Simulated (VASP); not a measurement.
# Si15SnC15 (a cell with a defect) (vacancy hop of C beside Sn) in VASP: further runs, part 2 of 2

VASP 6.6.1. Earlier steps stand in the parts before.

## 3. Single point, PBE

File INCAR:

```
SYSTEM = Si15SnC15
PREC = Accurate
ENCUT = 520
EDIFF = 1E-6
ISMEAR = -1
SIGMA = 0.01
LREAL = Auto
LASPH = .TRUE.
NELM = 120
ALGO = Normal
ISIF = 2
LWAVE = .FALSE.
LCHARG = .FALSE.
GGA = PE
NBANDS = 88
GGA_COMPAT = .FALSE.
```

File KPOINTS:

```
Automatic mesh
0
G
  1 1 1
  0 0 0
```

File POSCAR:

```
Si15SnC15
1.0
    6.1879230300      0.0000000600      0.0000000000
   -3.0939615600      5.3588985100      0.0000000000
    0.0000000000      0.0000000000     10.1287833600
Si Sn C
15 1 15
Direct
    0.3338229203      0.1669818860      0.9337287277
   -0.0302302350     -0.0201028249      0.6986408682
    0.0086935654     -0.0043856028      0.1809016873
    0.3368438380      0.6675851340      0.9364138478
    0.1798206147      0.8418498654      0.4225389020
   -0.0067434411      0.5146544566      0.6985472735
    0.0175160918      0.4910872998      0.1816264535
    0.8374870874      0.1695695390      0.9358659044
    0.7279591180      0.3228239820      0.4225991265
    0.4973767453      0.0056597396      0.6835594912
    0.5095968594     -0.0023493691      0.1801669495
    0.8391266327      0.6632096023      0.9518239908
    0.6262145777      0.8146166520      0.4255194180
    0.5173753755      0.5244114931      0.7002451082
    0.5060367846      0.4900124465      0.1811426837
    0.1756316129      0.3135200240      0.4378661131
    0.3241840777      0.1705296301      0.7353521875
    0.1794591033      0.3214768830      0.2252320855
    0.0026391307      0.0002213141     -0.0035521542
    0.3313376267      0.6742833389      0.7454558688
    0.1765543146      0.8267137325      0.2377561958
   -0.0966946122      0.6118761159      0.5266689799
    0.0097053143      0.4972572245      0.0002034795
    0.8294052464      0.1755493127      0.7442678683
    0.6857641728      0.3309562507      0.2389620662
    0.5033871840      0.0077166921      0.4946450943
    0.5037118922      0.0022735959     -0.0072823159
    0.8368249486      0.6626760972      0.7794408982
    0.6700858677      0.8242826304      0.2406854716
    0.7532423011      0.7345509432      0.5663327762
    0.5019862723      0.4980308854     -0.0036520674
```

Potentials or basis: VASP PAW PBE potentials, release 64 (Si, Sn_d, C).

Launch:

```
> cat potpaw_PBE.64/Si/POTCAR potpaw_PBE.64/Sn_d/POTCAR potpaw_PBE.64/C/POTCAR > POTCAR
> mpirun -np 1 vasp_gam > vasp.out
```

OUTCAR:

```text
SYSTEM = Si15SnC15
   PREC = Accurate
   ENCUT = 520
   EDIFF = 1E-6
   ISMEAR = -1
   LREAL = Auto
   LASPH = .TRUE.
   NELM = 120
   ISIF = 2
   GGA = PE

 ion  position               nearest neighbor table
   1  0.334  0.167  0.934-  31 1.88  19 1.89  27 1.89  17 2.01  14 3.04  15 3.05   3 3.05  10 3.07
                             2 3.08   8 3.08   4 3.09  12 3.10   4 3.10  12 3.10  11 3.11   8 3.11
   2  0.970  0.980  0.699-  24 1.87  28 1.89  17 1.94  30 1.97  14 2.81   6 2.95   8 2.96  10 3.01
                             1 3.08  12 3.08  16 3.20
   3  0.009  0.996  0.181-  18 1.80  19 1.87  21 1.89  29 1.91  12 2.93   5 3.00   7 3.04   1 3.05
                            15 3.07  11 3.09  11 3.09   8 3.10  16 3.11  15 3.12
   4  0.337  0.668  0.936-  23 1.87  27 1.88  31 1.89  20 1.94  14 2.96   7 3.02   6 3.03  11 3.04
                            12 3.07   8 3.09   1 3.09  15 3.10   1 3.10   8 3.10  12 3.13  10 3.14
   5  0.180  0.842  0.423-  21 1.87  26 1.88  22 1.91  13 2.85  16 2.94   3 3.00   9 3.03  11 3.03
                             7 3.08  10 3.14  16 3.26
   6  0.993  0.515  0.699-  28 1.83  20 1.87  24 1.88  22 2.01   2 2.95  14 2.98   4 3.03   8 3.03
                            12 3.04  10 3.08  10 3.11  16 3.35
   7  0.018  0.491  0.182-  18 1.83  23 1.84  25 1.87  21 1.89   9 2.90  12 2.99   4 3.02  15 3.03
                             8 3.03   3 3.04   5 3.08  11 3.09  11 3.10  16 3.16
   8  0.837  0.170  0.936-  23 1.87  27 1.88  19 1.89  24 1.94   2 2.96   7 3.03   6 3.03  11 3.04
                            12 3.05   1 3.08   4 3.09   3 3.10   4 3.10   1 3.11  10 3.14  12 3.14
   9  0.728  0.323  0.423-  25 1.88  22 1.88  26 1.89  16 2.80  13 2.88   7 2.90   5 3.03  11 3.03
                            16 3.39
  10  0.497  0.006  0.684-  24 1.88  20 1.88  17 1.89  26 1.91   2 3.01  14 3.05   1 3.07   6 3.08
                             6 3.11  13 3.13   4 3.14   8 3.14   5 3.14
  11  0.510  0.998  0.180-  21 1.88  25 1.88  29 1.89  27 1.90  13 2.97   5 3.03   9 3.03   8 3.04
                             4 3.04  15 3.06   7 3.09   3 3.09   3 3.09   7 3.10   1 3.11  15 3.13
  12  0.839  0.663  0.952-  28 1.75  19 1.86  31 1.86  23 1.87   3 2.93  15 2.93   7 2.99   6 3.04
                             8 3.05   4 3.07  14 3.08   2 3.08   1 3.10   1 3.10   4 3.13   8 3.14
  13  0.626  0.815  0.426-  30 1.81  26 1.84  29 1.89   5 2.85   9 2.88  16 2.96  11 2.97  15 3.04
                            10 3.13  16 3.26
  14  0.517  0.524  0.700-  20 1.86  28 1.90  17 1.93  30 1.94   2 2.81   4 2.96   6 2.98   1 3.04
                            10 3.05  12 3.08  16 3.24
  15  0.506  0.490  0.181-  18 1.81  31 1.87  29 1.89  25 1.91  12 2.93   7 3.03  13 3.04   1 3.05
                            11 3.06   3 3.07   4 3.10   3 3.12  11 3.13  16 3.15
  16  0.176  0.314  0.438-  18 2.15   9 2.80   5 2.94  13 2.96   3 3.11  15 3.15   7 3.16   2 3.20
                            14 3.24  13 3.26   5 3.26   6 3.35   9 3.39
  17  0.324  0.171  0.735-  10 1.89  14 1.93   2 1.94   1 2.01
  18  0.179  0.321  0.225-   3 1.80  15 1.81   7 1.83  16 2.15
  19  0.003  0.000  0.996-  12 1.86   3 1.87   1 1.89   8 1.89
  20  0.331  0.674  0.745-  14 1.86   6 1.87  10 1.88   4 1.94
  21  0.177  0.827  0.238-   5 1.87  11 1.88   7 1.89   3 1.89
  22  0.903  0.612  0.527-  30 1.52   9 1.88   5 1.91   6 2.01
  23  0.010  0.497  0.000-   7 1.84   4 1.87  12 1.87   8 1.87
  24  0.829  0.176  0.744-   2 1.87   6 1.88  10 1.88   8 1.94
  25  0.686  0.331  0.239-   7 1.87   9 1.88  11 1.88  15 1.91
  26  0.503  0.008  0.495-  13 1.84   5 1.88   9 1.89  10 1.91
  27  0.504  0.002  0.993-   8 1.88   4 1.88   1 1.89  11 1.90
  28  0.837  0.663  0.779-  12 1.75   6 1.83   2 1.89  14 1.90
  29  0.670  0.824  0.241-  13 1.89  15 1.89  11 1.89   3 1.91
  30  0.753  0.735  0.566-  22 1.52  13 1.81  14 1.94   2 1.97
  31  0.502  0.498  0.996-  12 1.86  15 1.87   1 1.88   4 1.89

  LATTYP: Found a hexagonal cell.
 ALAT       =     6.1879230300
 C/A-ratio  =     1.6368631786

  Lattice vectors:

 A1 = (   6.1879230300,   0.0000000600,   0.0000000000)
 A2 = (  -3.0939615600,   5.3588985100,   0.0000000000)
 A3 = (   0.0000000000,   0.0000000000,  10.1287833600)

Analysis of symmetry for initial positions (statically):
[... 148 lines left out ...]
   NGXF,Y,Z  is equivalent  to a cutoff of  25.79, 25.79, 26.26 a.u.
 SYSTEM =  Si15SnC15
   PREC   = accura    normal or accurate (medium, high low for compatibility)
   ISTART =      0    job   : 0-new  1-cont  2-samecut
   ICHARG =      2    charge: 1-file 2-atom 10-const
   ISPIN  =      1    spin polarized calculation?
   LNONCOLLINEAR =      F non collinear calculations
   LSORBIT =      F    spin-orbit coupling
   LASPH  =      T    aspherical Exc in radial PAW
   ENCUT  =  520.0 eV  38.22 Ry    6.18 a.u.  11.51 11.51 18.83*2*pi/ulx,y,z
   NELM   =    120;   NELMIN=  2; NELMDL= -5     # of ELM steps
   EDIFF  = 0.1E-05   stopping-criterion for ELM
   LREAL  =      T    real-space projection
   EDIFFG = 0.1E-04   stopping-criterion for IOM
   NSW    =      0    number of steps for IOM
   IBRION =     -1    ionic relax: 0-MD 1-quasi-New 2-CG
   NFREE  =      0    steps in history (QN), initial steepest desc. (CG)
   ISIF   =      2    stress and relaxation
   ISYM   =      2    0-nonsym 1-usesym 2-fastsym
   POTIM  = 0.5000    time-step for ionic-motion
   TEBEG  =    0.0;   TEEND  =   0.0 temperature during run
   PSTRESS=    0.0 pullay stress
   NELECT =     134.0000    total number of electrons
   NUPDOWN=      -1.0000    fix difference up-down
   EMIN   =  10.00;   EMAX   =-10.00  energy-range for DOS
   EFERMI =   0.00;   METHOD = LEGACY
   ISMEAR =    -1;   SIGMA  =   0.01  broadening in eV -4-tet -1-fermi 0-gaus
   EFERMI_NEDOS =   21; number of points for ismear=-14 and -15
   IALGO  =     38    algorithm
   IMIX   =      4    mixing-type and parameters
     AMIX     =   0.40;   BMIX     =  1.00
     AMIX_MAG =   1.60;   BMIX_MAG =  1.00
  volume/ion in A,a.u.               =      10.83        73.12
  Fermi-wavevector in a.u.,A,eV,Ry     =   1.205176  2.277453 19.761775  1.452450
  Thomas-Fermi vector in A             =   2.340880
   LORBIT       =      0    0 simple, 1 ext, 2 COOP (PROOUT), +10 PAW based schemes
   GGA     = PE    functional components
[... 5 lines left out ...]
 non-spin polarized calculation
  energy-cutoff  :      520.00
  volume of cell :      335.88
 maximum number of plane-waves:      4519
 NGX is ok and might be reduce to    48
   NGX = 23   NGY = 23   NGZ = 37

 number of electron     134.0000005 magnetization

 Free energy of the ion-electron system (eV)
  ---------------------------------------------------
  ext. energy  EPLUGINS =         0.00000000
  ---------------------------------------------------
  free energy    TOTEN  =      -209.35176066 eV

  energy without entropy =     -209.35176066  energy(sigma->0) =     -209.35176066

 E-fermi :   8.6672     XC(G=0): -11.2691

 val. band max:        8.3898044712   @ k =   0.0000   0.0000   0.0000
 cond. band min:      10.0850575603   @ k =   0.0000   0.0000   0.0000
 fundamental gap:      1.6952530890
 Fermi energy:         8.6672094192

 k-point     1 :       0.0000    0.0000    0.0000
  band No.  band energies     occupation
      1     -11.8592      2.00000
      2     -11.7874      2.00000
      3     -11.7839      2.00000
      4     -11.7712      2.00000
      5     -11.7651      2.00000
      6      -7.3202      2.00000
[... 71 lines left out ...]
     78      12.6991      0.00000
     79      12.7519      0.00000
 [bands above 79 left out]

------------------------ aborting loop because EDIFF is reached ----------------------------------------

  FORCE on cell =-STRESS in cart. coord.  units (eV):
  Direction    XX          YY          ZZ          XY          YZ          ZX
  --------------------------------------------------------------------------------------
  -------------------------------------------------------------------------------------
  Total       18.5044397      7.4314884     27.3993378     -7.6560367      3.3432354     -6.1027483
  in kB       88.2691211     35.4493818    130.6991998    -36.5205129     15.9477648    -29.1110801
  external PRESSURE =      84.8059009 kB  Pullay stress =       0.0000000 kB

 VOLUME and BASIS-vectors are now :
 -----------------------------------------------------------------------------
  energy-cutoff  :      520.00
  volume of cell :      335.88
      direct lattice vectors                 reciprocal lattice vectors
     6.187923030  0.000000060  0.000000000     0.161605112  0.093302757  0.000000000
    -3.093961560  5.358898510  0.000000000    -0.000000002  0.186605511  0.000000000
     0.000000000  0.000000000 10.128783360     0.000000000  0.000000000  0.098728541

 POSITION                                       TOTAL-FORCE (eV/Angst)
 -----------------------------------------------------------------------------------
      1.54903      0.89484      9.45754         0.005532     -0.001878      0.003749
      2.96910      5.25117      7.07638         0.002507      0.032493      0.039536
     -3.02660      5.33540      1.83231        -0.001689      0.018072      0.009054
      0.01888      3.57752      9.48473         0.001067     -0.010296      0.000066
     -1.49193      4.51139      4.27980        -0.139025      0.024059      0.048628
      4.55387      2.75798      7.07543        -0.007343     -0.005640      0.008158
[... 23 lines left out ...]
      2.38833      3.93638      5.73626         0.141682      0.164422     -0.048672
      1.56536      2.66890     10.09179         0.015069      0.003738      0.013773
 -----------------------------------------------------------------------------------
    total drift:                               -0.007781      0.013273     -0.011442

  FREE ENERGIE OF THE ION-ELECTRON SYSTEM (eV)
  ---------------------------------------------------
  free  energy   TOTEN  =      -209.3517606629 eV

  energy  without entropy=     -209.3517606629  energy(sigma->0) =     -209.35176066
```

It took 2.7 min on 1 thread of Intel Xeon 8259CL, shared host; peak memory 0.42 GiB.

What came out:

| Property | Result |
| --- | --- |
| Free energy | -209.3518 eV |
| Pressure | 8.5 GPa |
| Largest force | 0.222 eV/Å |
| Band gap on the k mesh | 1.70 eV |

Forces in eV/Å, atoms in the order of the input:
```
Si   0.006 -0.002  0.004
Si   0.003  0.032  0.040
Si  -0.002  0.018  0.009
Si   0.001 -0.010  0.000
Si  -0.139  0.024  0.049
Si  -0.007 -0.006  0.008
Si   0.004  0.008  0.007
Si  -0.009 -0.008  0.012
Si   0.051 -0.119 -0.034
Si   0.006 -0.009  0.003
Si  -0.013 -0.018  0.005
Si   0.006  0.001 -0.007
Si  -0.031 -0.038  0.002
Si   0.015  0.009 -0.004
Si   0.012  0.000 -0.001
Sn   0.036  0.077 -0.006
C    0.008  0.012  0.004
C    0.008  0.018  0.006
C   -0.008 -0.013  0.002
C    0.007 -0.015 -0.024
C   -0.032 -0.018  0.004
C   -0.044 -0.039  0.002
C   -0.011  0.004  0.001
C   -0.010  0.010  0.003
C    0.012 -0.018 -0.030
C   -0.028 -0.054  0.007
C   -0.004 -0.024 -0.015
C   -0.007  0.014 -0.006
C    0.014 -0.004 -0.005
C    0.142  0.164 -0.049
C    0.015  0.004  0.014
```

Caveat: the k points lie up to 1.17 Å⁻¹ apart; spin-orbit coupling is left out, which moves the levels of the heavy elements.
